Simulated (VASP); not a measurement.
# AlRu (P4/mmm) in VASP: single point with r2SCAN

Aim: the single point of AlRu with r2SCAN.

Program: VASP 6.6.1. These are calculated values, not measurements. Logs are shortened: lines on timing, memory, paths and dates and some standing lists are left out, and cuts for length are marked.

### 1 The cell of the first run

The structure is tetragonal, space group P4/mmm (No. 123). The conventional cell has a = 2.714 Å, b = 2.714 Å, c = 3.928 Å, α = 90.00°, β = 90.00°, γ = 90.00°. Within 3.6 Å of Ru (site symmetry 4/mmm) lie 4 Ru at 2.71 Å and 8 Al at 2.75 Å. Al (site symmetry 4/mmm) has 4 Al at 2.71 Å and 8 Ru at 2.75 Å within 3.6 Å.

### 2 Single point, r2SCAN

The input, POSCAR:

```
AlRu
1.0
    2.7143570925      0.0000000000      0.0000000000
    0.0000000000      2.7143570925      0.0000000000
    0.0000000000      0.0000000000      3.9276025477
Ru Al
1 1
Direct
    0.5000000000      0.5000000000      0.5000000000
    0.0000000000      0.0000000000      0.0000000000
```

The input, INCAR.step1:

```
PREC = Accurate
ENCUT = 520
ISMEAR = 0
SIGMA = 0.1
LREAL = F
LASPH = T
NELM = 80
NBANDS = 16
GGA = PE
ALGO = Normal
EDIFF = 1E-4
LWAVE = T
LCHARG = F
```

The input, INCAR.step2:

```
PREC = Accurate
ENCUT = 520
EDIFF = 1E-6
ISMEAR = 0
SIGMA = 0.1
LREAL = F
LASPH = T
NELM = 80
ALGO = Normal
ISIF = 2
LWAVE = F
LCHARG = F
METAGGA = R2SCAN
LMIXTAU = T
NBANDS = 16
ISTART = 1
```

The input, KPOINTS:

```
regular mesh
0
Gamma
  6 6 4
```

Potentials or basis: VASP PAW PBE potentials, release 64 (Ru_pv, Al).

On the command line:

```sh
> cat potpaw_PBE.64/Ru_pv/POTCAR potpaw_PBE.64/Al/POTCAR > POTCAR
> cp INCAR.step1 INCAR
> mpirun -np 1 vasp_std > vasp.out
> cp INCAR.step2 INCAR
> mpirun -np 1 vasp_std > vasp.out
```

OUTCAR:

```text
PREC = Accurate
   ENCUT = 520
   EDIFF = 1E-6
   ISMEAR = 0
   LREAL = F
   LASPH = T
   NELM = 80
   ISIF = 2
   METAGGA = R2SCAN
   ISTART = 1

 ion  position               nearest neighbor table
   1  0.500  0.500  0.500-   2 2.75   2 2.75   2 2.75   2 2.75   2 2.75   2 2.75   2 2.75   2 2.75

   2  0.000  0.000  0.000-   1 2.75   1 2.75   1 2.75   1 2.75   1 2.75   1 2.75   1 2.75   1 2.75

  LATTYP: Found a simple tetragonal cell.
 ALAT       =     2.7143570925
 C/A-ratio  =     1.4469734135

  Lattice vectors:

 A1 = (   2.7143570925,   0.0000000000,   0.0000000000)
 A2 = (   0.0000000000,   2.7143570925,   0.0000000000)
 A3 = (   0.0000000000,   0.0000000000,   3.9276025477)

Analysis of symmetry for initial positions (statically):
=====================================================================
 Subroutine PRICEL returns:
 Original cell was already a primitive cell.

 Routine SETGRP: Setting up the symmetry group for a
 simple tetragonal supercell.

 Subroutine GETGRP returns: Found 16 space group operations
 (whereof 16 operations were pure point group operations)
 out of a pool of 16 trial point group operations.

The static configuration has the point symmetry D_4h.

Analysis of symmetry for dynamics (positions and initial velocities):
=====================================================================
 Subroutine PRICEL returns:
 Original cell was already a primitive cell.

 Routine SETGRP: Setting up the symmetry group for a
 simple tetragonal supercell.

 Subroutine GETGRP returns: Found 16 space group operations
 (whereof 16 operations were pure point group operations)
 out of a pool of 16 trial point group operations.

The dynamic configuration has the point symmetry D_4h.

 Subroutine INISYM returns: Found 16 space group operations
 (whereof 16 operations are pure point group operations),
 and found     1 'primitive' translations

----------------------------------------------------------------------------------------

                                     Primitive cell

  volume of cell :      28.9375
[... 75 lines left out ...]
   dimension x,y,z NGXF=    40 NGYF=   40 NGZF=   60
   ions per type =               1   1
   NGX,Y,Z   is equivalent  to a cutoff of  12.25, 12.25, 12.70 a.u.
   NGXF,Y,Z  is equivalent  to a cutoff of  24.50, 24.50, 25.40 a.u.
 SYSTEM =  unknown system
   PREC   = accura    normal or accurate (medium, high low for compatibility)
   ISTART =      1    job   : 0-new  1-cont  2-samecut
   ICHARG =      0    charge: 1-file 2-atom 10-const
   ISPIN  =      1    spin polarized calculation?
   LNONCOLLINEAR =      F non collinear calculations
   LSORBIT =      F    spin-orbit coupling
   LASPH  =      T    aspherical Exc in radial PAW
   ENCUT  =  520.0 eV  38.22 Ry    6.18 a.u.   5.05  5.05  7.30*2*pi/ulx,y,z
   NELM   =     80;   NELMIN=  2; NELMDL=  0     # of ELM steps
   EDIFF  = 0.1E-05   stopping-criterion for ELM
   LREAL  =      F    real-space projection
   EDIFFG = 0.1E-04   stopping-criterion for IOM
   NSW    =      0    number of steps for IOM
   IBRION =     -1    ionic relax: 0-MD 1-quasi-New 2-CG
   NFREE  =      0    steps in history (QN), initial steepest desc. (CG)
   ISIF   =      2    stress and relaxation
   ISYM   =      2    0-nonsym 1-usesym 2-fastsym
   POTIM  = 0.5000    time-step for ionic-motion
   TEBEG  =    0.0;   TEEND  =   0.0 temperature during run
   PSTRESS=    0.0 pullay stress
   NELECT =      17.0000    total number of electrons
   NUPDOWN=      -1.0000    fix difference up-down
   EMIN   =  10.00;   EMAX   =-10.00  energy-range for DOS
   EFERMI =   0.00;   METHOD = LEGACY
   ISMEAR =     0;   SIGMA  =   0.10  broadening in eV -4-tet -1-fermi 0-gaus
   EFERMI_NEDOS =   21; number of points for ismear=-14 and -15
   IALGO  =     38    algorithm
   IMIX   =      4    mixing-type and parameters
     AMIX     =   0.40;   BMIX     =  1.00
     AMIX_MAG =   1.60;   BMIX_MAG =  1.00
  volume/ion in A,a.u.               =      14.47        97.64
  Fermi-wavevector in a.u.,A,eV,Ry     =   1.371105  2.591012 25.577977  1.879928
  Thomas-Fermi vector in A             =   2.496831
   LORBIT       =      0    0 simple, 1 ext, 2 COOP (PROOUT), +10 PAW based schemes
   METAGGA = R2SCAN    functional components
   LHFCALC =     F    Hartree Fock is set to
   AEXX    =    0.0000 exact exchange contribution
   IVDW    =     0    specifies the selected vdW correction
   LEPSILON=     F    determine dielectric tensor
   LRPA    =     F    only Hartree local field effects (RPA)
 non-spin polarized calculation
 Gauss-broadening in eV      SIGMA  =   0.10
  energy-cutoff  :      520.00
  volume of cell :       28.94
 maximum number of plane-waves:       792
   NGX = 11   NGY = 11   NGZ = 15

 number of electron      17.0000006 magnetization

 Free energy of the ion-electron system (eV)
  ---------------------------------------------------
  ext. energy  EPLUGINS =         0.00000000
  ---------------------------------------------------
  free energy    TOTEN  =       -32.69422650 eV

  energy without entropy =      -32.67448761  energy(sigma->0) =      -32.68435706

 E-fermi :  10.0138     XC(G=0): -13.1736

 val. band max:       10.0048803318   @ k =   0.3333   0.0000   0.5000
 cond. band min:      10.0140937683   @ k =   0.3333   0.1667   0.5000
 fundamental gap:      0.0092134366
 Fermi energy:        10.0137660005

 k-point     1 :       0.0000    0.0000    0.0000
  band No.  band energies     occupation
      1     -33.6151      2.00000
      2     -33.3017      2.00000
      3     -33.3017      2.00000
      4      -0.3633      2.00000
      5       5.7260      2.00000
      6       6.0047      2.00000
[... 433 lines left out ...]
      3     -33.2533      2.00000
      4       3.5023      2.00000
      5       6.4103      2.00000
      6       6.6416      2.00000
[... 8 lines left out ...]
     15      24.5436      0.00000
     16      25.6248      0.00000

 [... further k-points ...]
[... 5 lines left out ...]
  --------------------------------------------------------------------------------------
  -------------------------------------------------------------------------------------
  Total        0.0327248      0.0327248     -4.0263335      0.0000000     -0.0000000      0.0000000
  in kB        1.8118685      1.8118685   -222.9250265      0.0000000     -0.0000000      0.0000000
  external PRESSURE =     -73.1004298 kB  Pullay stress =       0.0000000 kB

 VOLUME and BASIS-vectors are now :
 -----------------------------------------------------------------------------
  energy-cutoff  :      520.00
  volume of cell :       28.94
      direct lattice vectors                 reciprocal lattice vectors
     2.714357092  0.000000000  0.000000000     0.368411364  0.000000000  0.000000000
     0.000000000  2.714357092  0.000000000     0.000000000  0.368411364  0.000000000
     0.000000000  0.000000000  3.927602548     0.000000000  0.000000000  0.254608247

 POSITION                                       TOTAL-FORCE (eV/Angst)
 -----------------------------------------------------------------------------------
      1.35718      1.35718      1.96380         0.000000      0.000000      0.000000
      0.00000      0.00000      0.00000         0.000000      0.000000      0.000000
 -----------------------------------------------------------------------------------
    total drift:                               -0.000000      0.000000      0.000000

  FREE ENERGIE OF THE ION-ELECTRON SYSTEM (eV)
  ---------------------------------------------------
  free  energy   TOTEN  =       -32.6942265036 eV

  energy  without entropy=      -32.6744876067  energy(sigma->0) =      -32.68435706
```

OSZICAR.step1:

```text
N       E                     dE             d eps       ncg     rms          rms(c)
DAV:   1     0.114928388514E+03    0.11493E+03   -0.91490E+03  1008   0.973E+02
DAV:   2    -0.122864708510E+02   -0.12721E+03   -0.12169E+03  1176   0.289E+02
DAV:   3    -0.140953146210E+02   -0.18088E+01   -0.18023E+01  1216   0.359E+01
DAV:   4    -0.141090235457E+02   -0.13709E-01   -0.13696E-01  1184   0.329E+00
DAV:   5    -0.141092026538E+02   -0.17911E-03   -0.17856E-03  1216   0.342E-01    0.109E+01
DAV:   6    -0.136143485347E+02    0.49485E+00   -0.23156E+00  1064   0.159E+01    0.264E+00
DAV:   7    -0.134915964785E+02    0.12275E+00   -0.28731E-01  1032   0.567E+00    0.230E+00
DAV:   8    -0.134662176113E+02    0.25379E-01   -0.46601E-02  1200   0.214E+00    0.340E-01
DAV:   9    -0.134652035736E+02    0.10140E-02   -0.19949E-03  1160   0.312E-01    0.135E-01
DAV:  10    -0.134651387066E+02    0.64867E-04   -0.10653E-04   880   0.998E-02
   1 F= -.13465139E+02 E0= -.13454413E+02  d E =-.214510E-01
```

Wall time 32 s (1 thread of AMD EPYC 7R13 (Zen 3), shared host); peak memory 0.11 GiB.

What came out:

- Free energy: -32.6942 eV
- Pressure: -7.3 GPa
- Band gap on the k mesh: zero (an odd number of electrons rules out a gap without spin polarisation)

Levels at points of the mesh, in eV from the Fermi level:
```csv
k point,band 5,band 6,band 7,band 8,band 9,band 10,band 11,band 12
"(0.00, 0.00, 0.00)",-4.29,-4.01,-0.34,-0.07,-0.07,1.29,6.66,9.60
"(0.50, 0.00, 0.00)",-4.77,-4.15,-3.11,-0.74,0.37,3.37,5.63,6.03
"(0.50, 0.50, 0.00)",-2.87,-2.87,-2.36,-0.45,-0.45,2.76,6.19,6.74
"(0.00, 0.00, 0.50)",-6.62,-3.88,-1.87,-0.38,-0.38,1.30,8.50,9.60
"(0.50, 0.00, 0.50)",-3.60,-3.37,-1.15,-0.85,-0.71,0.12,3.46,5.56
"(0.50, 0.50, 0.50)",-4.35,-4.35,-0.04,2.76,2.83,2.93,4.76,4.76
```

Caveat: the k points lie up to 0.40 Å⁻¹ apart, too coarse for converged energies and pressures of a metal; the PAW data sets were made with another functional, which shifts forces and pressure a little.
